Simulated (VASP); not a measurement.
Crystal: Ni.

```
Ni
1.0
     4.43981    0.00000    0.00000
     0.00000    4.43981    0.00000
     0.00000    0.00000    4.43981
Ni
8
Direct
  0.00000 0.00000 0.00000
  0.50000 0.50000 0.50000
  0.25000 0.00000 0.50000
  0.75000 0.00000 0.50000
  0.50000 0.25000 0.00000
  0.50000 0.75000 0.00000
  0.00000 0.50000 0.25000
  0.00000 0.50000 0.75000
```

```yaml
Program: VASP 6.6.1
Task: relaxation of cell and atoms
Functional: RPBE
Potentials_or_basis: VASP PAW PBE potentials, release 64 (Ni)
Cutoff: 600 eV
k_mesh: 6 × 6 × 6
Occupations: fermi-dirac, width 0.1 eV
Spin: no spin polarisation
```

At the start: pressure 8.4 GPa; volume 10.94 Å³/atom.

Where does the relaxation end?

Over 3 steps the energy falls by 12.4 meV/atom and the volume is 11.44 Å³/atom (+4.6 %); space group Pm-3n (No. 223, to 0.1 Å) before and after.

Step by step:
| step | energy change (eV) | largest force (eV/Å) | pressure (GPa) | volume (Å³) |
| --- | --- | --- | --- | --- |
| 1 | 0.0000 | 0.0000 | 8.40 | 87.52 |
| 2 | -0.0347 | 0.0000 | -5.72 | 94.98 |
| 3 | -0.0995 | 0.0000 | 0.00 | 91.51 |

Final structure:
```
Ni
1.0
     4.50628    0.00000    0.00000
     0.00000    4.50628    0.00000
     0.00000    0.00000    4.50628
Ni
8
Direct
  0.00000 0.00000 0.00000
  0.50000 0.50000 0.50000
  0.25000 0.00000 0.50000
  0.75000 0.00000 0.50000
  0.50000 0.25000 0.00000
  0.50000 0.75000 0.00000
  0.00000 0.50000 0.25000
  0.00000 0.50000 0.75000
```

Caveat: the PAW data sets were made with another functional, which shifts forces and pressure a little; the run has no spin polarisation.

The RPBE cell relaxation behind this (8 atoms in its input) took 4.7 min (wall time) on one MPI rank of Intel Xeon 8259CL. The command was `mpirun -np 1 vasp_std > vasp.out`. The host was shared with other jobs.
